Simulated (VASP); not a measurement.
The system is PbO.

```
CELL_PARAMETERS angstrom
3.17937 0.00000 0.00000
0.00000 3.17937 0.00000
0.00000 0.00000 3.17937
ATOMIC_POSITIONS crystal
Pb 0.00000 0.00000 0.00000
O 0.50000 0.50000 0.50000
```

Base run:

| Property | Result |
| --- | --- |
| Program | VASP 6.6.1 |
| Functional | r2SCAN |
| Potentials or basis | VASP PAW PBE potentials, release 64 (Pb_d, O) |
| Cutoff | 660 eV |
| k mesh | 6 × 6 × 6 |
| Occupations | fermi-dirac, width 0.02 eV |
| Spin | no spin polarisation |

Its results: band gap on the k mesh 0.45 eV; pressure 0.1 GPa.

Problem. The run is repeated on the same cell with these changes: functional from r2SCAN to PBE; cutoff from 660 eV to 600 eV; k mesh from 6 × 6 × 6 to 4 × 4 × 4. What comes out?

Solution. Band gap on the k mesh 0.66 eV (least direct gap 0.74 eV); pressure 2.9 GPa.

Several settings changed at once.

Caveats: some runs use coarse meshes; the structure was generated, so it needn't be the stable form of PbO; spin-orbit coupling is left out, which moves the levels of the heavy elements; the PAW data sets were made with another functional, which shifts forces and pressure a little (at least some runs).

A k mesh can miss the band edges.

Wall time of the runs with 2 atoms in the input: PBE single point, 6.3 s; r2SCAN single point, 2.2 min. They ran on one MPI rank of Intel Xeon (Emerald Rapids). Launch command: `mpirun -np 1 vasp_std > vasp.out`. The times give a sense of scale, and aren't a controlled comparison. The hosts were shared with other jobs.
